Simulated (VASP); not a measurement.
Write the native input for VASP 6.6.1 that does the following.

- Task: single point
- Functional: PBE
- Potentials or basis: VASP PAW PBE potentials, release 64 (Al, Ga_d, P)
- Cutoff: 500 eV
- k mesh: 5 × 5 × 2
- Occupations: gaussian, width 0.2 eV
- Spin: no spin polarisation
- Dipole correction: no
- Further INCAR settings: ALGO = Normal; EDIFF = 1e-06; NBANDS = 26

The structure of Al2GaP3 lies in POSCAR:

```
Al2GaP3
1.0
    3.5652234298      0.0000000000      0.0000000000
    0.0000000000      3.5652234298      0.0000000000
    0.0000000000      0.0000000000      7.6877485436
Al Ga P
2 1 3
Direct
    0.5000000000      0.5000000000      0.7473051143
    0.0000000000      0.0000000000      0.2552699640
    0.0000000000      0.0000000000      0.5914267060
    0.5000000000      0.0000000000      1.0000535108
    0.0000000000      0.5000000000      1.0000535108
    0.5000000000      0.5000000000      0.4058902340
```

The cell was generated, and may not be a known phase.

These files were run (other wordings do the same):

INCAR

```
SYSTEM = Al2GaP3
  PREC = Accurate
  ENCUT = 500
  EDIFF = 1E-6
  ISMEAR = 0
  SIGMA = 0.2
  LREAL = .FALSE.
  LASPH = .TRUE.
  NELM = 120
  ALGO = Normal
  ISIF = 2
  LWAVE = .FALSE.
  LCHARG = .TRUE.
  GGA = PE
  LELF = .TRUE.
  LVHAR = .TRUE.
  NBANDS = 26
  GGA_COMPAT = .FALSE.
```

KPOINTS

```
Automatic mesh
0
G
  5 5 2
  0 0 0
```

Potentials or basis: VASP PAW PBE potentials, release 64 (Al, Ga_d, P).

Command:

```bash
$ cat potpaw_PBE.64/Al/POTCAR potpaw_PBE.64/Ga_d/POTCAR potpaw_PBE.64/P/POTCAR > POTCAR
$ mpirun -np 1 vasp_std > vasp.out
```

It gave:

The pressure is -0.1 GPa. The largest force is 0.058 eV/Å. The band gap on the k mesh is zero (bands 17 and 18 overlap by 1.70 eV).

Caveat: the k points lie up to 0.41 Å⁻¹ apart, too coarse for converged energies and pressures of a metal.

Run time: 40 s on 1 thread of Intel Xeon 8481C, on a shared host, peak memory 0.2 GiB.
